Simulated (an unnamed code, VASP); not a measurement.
Fe3Ge: VASP beside the unnamed code

The input INCAR:

```
SYSTEM = Fe3Ge
ALGO = Fast
EDIFF = 1E-7
ENCUT = 520
GGA = PS
ISIF = 2
ISMEAR = -1
ISPIN = 2
LASPH = .TRUE.
LCHARG = .FALSE.
LMAXMIX = 4
LORBIT = 11
LREAL = .FALSE.
LWAVE = .FALSE.
MAGMOM = 0 3 3 3
NBANDS = 31
NELM = 150
PREC = Accurate
SIGMA = 0.05
```

File KPOINTS:

```
k-points
0
G
  8 8 8
  0 0 0
```

The input POSCAR:

```
Fe3Ge
1.0
    0.0000000000      2.8946295970      2.8946295970
    2.8946295970      0.0000000000      2.8946295970
    2.8946295970      2.8946295970      0.0000000000
Ge Fe
1 3
Direct
    0.0000000000      0.0000000000      0.0000000000
    0.7500000000      0.7500000000      0.7500000000
    0.2500000000      0.2500000000      0.2500000000
    0.5000000000      0.5000000000      0.5000000000
```

File input.yaml:

```yaml
crystal:
  lattice:
    - [0.0, 2.894629597, 2.894629597]
    - [2.894629597, 0.0, 2.894629597]
    - [2.894629597, 2.894629597, 0.0]
  atoms:
    - { symbol: Ge, position: [0.0, 0.0, 0.0] }
    - { symbol: Fe, position: [0.75, 0.75, 0.75], spin: 3.0 }
    - { symbol: Fe, position: [0.25, 0.25, 0.25], spin: 3.0 }
    - { symbol: Fe, position: [0.5, 0.5, 0.5], spin: 3.0 }
kpoints:
  mp_grid: { grid: [8, 8, 8] }
scf:
  occupations: { method: fermi_dirac, width: 0.05 }
hamiltonian:
  xc: pbesol
  pseudopotentials: { kind: all_electron, lapw: { basis_error: 0.001 } }
magnetization:
  spin_polarized: true
output:
  forces: true
  stress: true
  eigenvalues: true
```

Change from the starting cell: volume scaled by 1.02.

Alike in both runs: task single point; functional PBEsol; k mesh 8 × 8 × 8; occupations fermi-dirac, width 0.05 eV; collinear spin.

|  | VASP | unnamed code |
| --- | --- | --- |
| version | VASP 6.6.1 | unnamed code |
| potentials or method | VASP PAW PBE potentials, release 64 (Ge_d, Fe), cutoff 520 eV | all-electron LAPW, scalar-relativistic |

The unnamed code gave:

* gap on the k mesh at the Fermi level (eV): none
* pressure (GPa): -13.3
* net moment per atom (μB): 1.48
* size of the moment on the site where the two differ most (μB): 2.58

Task: Estimate VASP's values.

Result: gap on the k mesh at the Fermi level (eV): none; pressure (GPa): -13.1; net moment per atom (μB): 1.49; size of the moment on the site where the two differ most (μB): 2.54.

VASP's potentials were made for PBE, not for PBEsol. Site moments also hang on the region over which each program counts them. A gap of «none» marks a metal or a gap that the smearing closes. The unnamed code ran all-electron here, and VASP with PAW potentials.

How long it took:

- unnamed code: 20 s of wall time on 4 threads of an Arm Neoverse V1, started by `dft run input.yaml --threads 4 --pin off --max-ram 12288MiB --backend cpu --events-out ev --progress --plain --runs-dir out`.

Each run was timed once on a shared host, so it is rough. A time includes anything else that the run computed. The unnamed code was a development build. These times show the scale of the cost.
